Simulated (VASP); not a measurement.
# Rb (Fmmm) in VASP: further runs

The runs below take Rb through single point, with PBE.

Program: VASP 6.6.1. These are calculated values, not measurements. Logs are shortened: lines on timing, memory, paths and dates and some standing lists are left out, and cuts for length are marked.

### 1 The cell of the first run

Symmetry: Fmmm, No. 69, orthorhombic system. Conventional cell: a = 5.612 Å, b = 7.887 Å, c = 7.986 Å, α = 90.00°, β = 90.00°, γ = 90.00°.

### 2 Single point, PBE (strain +0.0125 x Voigt [0, 0, 0, 1, 0, 0])

INCAR reads:

```
PREC     = Accurate       # precision mode
ENCUT    = 520            # plane-wave cutoff, eV
EDIFF    = 1E-6           # SCF threshold, eV
ISMEAR   = 0              # smearing method
SIGMA    = 0.15           # smearing width, eV
LREAL    = False          # projectors in reciprocal space
LASPH    = True           # aspherical terms in the spheres
NELM     = 100            # most SCF steps
ALGO     = Fast           # electronic algorithm
ISIF     = 2              # what is computed and relaxed
LWAVE    = False          # write WAVECAR
LCHARG   = True           # write CHGCAR
GGA      = PE             # functional
LELF     = True           # ELF
LVHAR    = True         
NBANDS   = 10             # bands
```

KPOINTS reads:

```
Automatic mesh
0
Gamma
  12 12 12
```

POSCAR reads:

```
Rb
1.0
   -2.8060000000      2.8235375000      2.8235375000
    2.8060000000     -2.7884625000      2.7884625000
    2.8060000000      2.7884625000     -2.7884625000
Rb
1
Direct
    0.0000000000      0.0000000000      0.0000000000
```

Potentials or basis: VASP PAW PBE potentials, release 64 (Rb_sv).

Run with:

```console
> cat potpaw_PBE.64/Rb_sv/POTCAR > POTCAR
> mpirun -np 1 vasp_std > vasp.out
```

OUTCAR:

```text
PREC = Accurate
   ENCUT = 520
   EDIFF = 1E-6
   ISMEAR = 0
   LREAL = False
   LASPH = True
   NELM = 100
   ISIF = 2
   GGA = PE

 ion  position               nearest neighbor table
   1  0.000  0.000  0.000-

  LATTYP: Found a face centered orthorhombic cell.
 ALAT       =     5.6120000000
 B/A-ratio  =     1.4053747276
 C/A-ratio  =     1.4230523971

  Lattice vectors:

 A1 = (   0.0000000000,   5.6120000000,   0.0350750000)
 A2 = (   2.8060000000,   2.8235375000,   2.8235375000)
 A3 = (   2.8060000000,   2.7884625000,  -2.7884625000)

Analysis of symmetry for initial positions (statically):
=====================================================================
 Subroutine PRICEL returns:
 Original cell was already a primitive cell.

 Routine SETGRP: Setting up the symmetry group for a
 face centered orthorhombic supercell.

 Subroutine GETGRP returns: Found  8 space group operations
 (whereof  8 operations were pure point group operations)
 out of a pool of  8 trial point group operations.

The static configuration has the point symmetry D_2h.

Analysis of symmetry for dynamics (positions and initial velocities):
=====================================================================
 Subroutine PRICEL returns:
 Original cell was already a primitive cell.

 Routine SETGRP: Setting up the symmetry group for a
 face centered orthorhombic supercell.

 Subroutine GETGRP returns: Found  8 space group operations
 (whereof  8 operations were pure point group operations)
 out of a pool of  8 trial point group operations.

The dynamic configuration has the point symmetry D_2h.

 Subroutine INISYM returns: Found  8 space group operations
 (whereof  8 operations are pure point group operations),
 and found     1 'primitive' translations

----------------------------------------------------------------------------------------

                                     Primitive cell

  volume of cell :      88.3702

  direct lattice vectors                    reciprocal lattice vectors
    -2.806000000  2.823537500  2.823537500     0.000000000  0.177082826  0.177082826
     2.806000000 -2.788462500  2.788462500     0.178189594 -0.001113728  0.178196555
     2.806000000  2.788462500 -2.788462500     0.178189594  0.178196555 -0.001113728

  length of vectors
     4.880406133  4.839905188  4.839905188     0.250432934  0.252005523  0.252005523

  position of ions in fractional coordinates (direct lattice)
     0.000000000  0.000000000  0.000000000

[... 81 lines left out ...]
   ISIF   =      2    stress and relaxation
   ISYM   =      2    0-nonsym 1-usesym 2-fastsym
   POTIM  = 0.5000    time-step for ionic-motion
   TEBEG  =    0.0;   TEEND  =   0.0 temperature during run
   PSTRESS=    0.0 pullay stress
   NELECT =       9.0000    total number of electrons
   NUPDOWN=      -1.0000    fix difference up-down
   EMIN   =  10.00;   EMAX   =-10.00  energy-range for DOS
   EFERMI =   0.00;   METHOD = LEGACY
   ISMEAR =     0;   SIGMA  =   0.15  broadening in eV -4-tet -1-fermi 0-gaus
   EFERMI_NEDOS =   21; number of points for ismear=-14 and -15
   IALGO  =     68    algorithm
   IMIX   =      4    mixing-type and parameters
     AMIX     =   0.40;   BMIX     =  1.00
     AMIX_MAG =   1.60;   BMIX_MAG =  1.00
  volume/ion in A,a.u.               =      88.37       596.35
  Fermi-wavevector in a.u.,A,eV,Ry     =   0.764517  1.444727  7.952412  0.584486
  Thomas-Fermi vector in A             =   1.864436
   LORBIT       =      0    0 simple, 1 ext, 2 COOP (PROOUT), +10 PAW based schemes
   GGA     = PE    functional components
   LHFCALC =     F    Hartree Fock is set to
   AEXX    =    0.0000 exact exchange contribution
   IVDW    =     0    specifies the selected vdW correction
   LEPSILON=     F    determine dielectric tensor
   LRPA    =     F    only Hartree local field effects (RPA)
 non-spin polarized calculation
 RMM-DIIS sequential band-by-band and
 Gauss-broadening in eV      SIGMA  =   0.15
  energy-cutoff  :      520.00
  volume of cell :       88.37
 maximum number of plane-waves:      2410
   NGX = 19   NGY = 17   NGZ = 17

 number of electron       9.0000000 magnetization

 Free energy of the ion-electron system (eV)
  ---------------------------------------------------
  ext. energy  EPLUGINS =         0.00000000
  ---------------------------------------------------
  free energy    TOTEN  =        -0.93983127 eV

  energy without entropy =       -0.92860619  energy(sigma->0) =       -0.93421873

 E-fermi :   0.0743     XC(G=0):  -5.5374

 val. band max:        0.0681508277   @ k =   0.2500   0.5000   0.0000
 cond. band min:       0.0758846636   @ k =  -0.0000   0.5000   0.2500
 fundamental gap:      0.0077338359
 Fermi energy:         0.0743240588

 k-point     1 :       0.0000    0.0000    0.0000
  band No.  band energies     occupation
      1     -28.8092      2.00000
      2     -12.8491      2.00000
      3     -12.8484      2.00000
      4     -12.8478      2.00000
      5      -1.9325      2.00000
      6       3.7566      0.00000
      7       3.7818      0.00000
      8       3.8135      0.00000
      9       4.7385      0.00000
     10       4.7418      0.00000
[... 287 lines left out ...]
 k-point    24 :       0.2500    0.2500    0.0000
  band No.  band energies     occupation
      1     -28.8045      2.00000
      2     -12.9328      2.00000
      3     -12.8930      2.00000
      4     -12.8587      2.00000
      5       0.0460      1.21030
      6       1.6678      0.00000
      7       2.0984      0.00000
      8       4.3666      0.00000
      9       4.5955      0.00000
     10       5.4087      0.00000

 [... further k-points ...]

------------------------ aborting loop because EDIFF is reached ----------------------------------------

  FORCE on cell =-STRESS in cart. coord.  units (eV):
  Direction    XX          YY          ZZ          XY          YZ          ZX
  --------------------------------------------------------------------------------------
  -------------------------------------------------------------------------------------
  Total        0.0505885      0.0503495      0.0503495     -0.0000000     -0.0136638      0.0000000
  in kB        0.9171840      0.9128512      0.9128512     -0.0000000     -0.2477279      0.0000000
  external PRESSURE =       0.9142954 kB  Pullay stress =       0.0000000 kB

 VOLUME and BASIS-vectors are now :
 -----------------------------------------------------------------------------
  energy-cutoff  :      520.00
  volume of cell :       88.37
      direct lattice vectors                 reciprocal lattice vectors
    -2.806000000  2.823537500  2.823537500     0.000000000  0.177082826  0.177082826
     2.806000000 -2.788462500  2.788462500     0.178189594 -0.001113728  0.178196555
     2.806000000  2.788462500 -2.788462500     0.178189594  0.178196555 -0.001113728

 POSITION                                       TOTAL-FORCE (eV/Angst)
 -----------------------------------------------------------------------------------
      0.00000      0.00000      0.00000         0.000000     -0.000000     -0.000000
 -----------------------------------------------------------------------------------
    total drift:                               -0.000000     -0.000000      0.000000

  FREE ENERGIE OF THE ION-ELECTRON SYSTEM (eV)
  ---------------------------------------------------
  free  energy   TOTEN  =        -0.9398312661 eV

  energy  without entropy=       -0.9286061928  energy(sigma->0) =       -0.93421873
```

Run time: 1.8 min. Hardware: 1 thread of AMD EPYC 9R45 (Zen 5), shared host; peak memory 0.34 GiB.

What came out:

| Quantity | Value |
| --- | --- |
| Free energy | -0.9398 eV |
| Pressure | 0.1 GPa |
| Band gap on the k mesh | zero (an odd number of electrons rules out a gap without spin polarisation) |

Caveat: the cell differs from its parent crystal (strain +0.0125 x Voigt [0, 0, 0, 1, 0, 0]).

### 3 Single point, PBE (strain +0.0075 x Voigt [0, 0, 0, 1, 0, 0])

INCAR reads:

```
SYSTEM = Rb
PREC = Accurate
ENCUT = 520
EDIFF = 1E-6
ISMEAR = 0
SIGMA = 0.15
LREAL = .False.
LASPH = .True.
NELM = 80
ALGO = Fast
ISIF = 2
LWAVE = .False.
LCHARG = .False.
GGA = PE
NBANDS = 10
```

KPOINTS reads:

```
Automatic mesh
0
Gamma
  12 12 12
  0 0 0
```

POSCAR reads:

```
Rb
1.0
   -2.8060000000      2.8165225000      2.8165225000
    2.8060000000     -2.7954775000      2.7954775000
    2.8060000000      2.7954775000     -2.7954775000
Rb
1
Direct
    0.0000000000      0.0000000000      0.0000000000
```

Potentials or basis: VASP PAW PBE potentials, release 64 (Rb_sv).

Run with:

```console
> cat potpaw_PBE.64/Rb_sv/POTCAR > POTCAR
> mpirun -np 1 vasp_std > vasp.out
```

Wall time 1.7 min (1 thread of AMD EPYC 9R45 (Zen 5), shared host); peak memory 0.34 GiB.

The run converged. Its results:

```
Free energy            : -0.9399 eV
Pressure               : 0.1 GPa
Band gap on the k mesh : zero (an odd number of electrons rules out a gap without spin polarisation)
```

Levels at points of the mesh, in eV from the Fermi level:
```csv
k point,band 2,band 3,band 4,band 5,band 6,band 7,band 8,band 9
"(0.00, 0.00, 0.00)",-12.92,-12.92,-12.92,-2.01,3.69,3.71,3.73,4.66
"(0.50, 0.00, 0.00)",-13.03,-12.96,-12.92,0.22,0.79,2.60,4.34,5.27
"(0.00, 0.50, 0.00)",-13.03,-12.96,-12.92,0.24,0.81,2.59,4.32,5.24
"(0.00, 0.50, 0.50)",-13.03,-12.96,-12.92,0.25,0.82,2.59,4.30,5.23
"(0.50, 0.50, 0.50)",-13.00,-13.00,-13.00,1.24,1.24,3.33,3.33,3.34
```

Caveat: the cell differs from its parent crystal (strain +0.0075 x Voigt [0, 0, 0, 1, 0, 0]).

The gap in the log of VASP goes by the Fermi energy; the results here count the filled bands.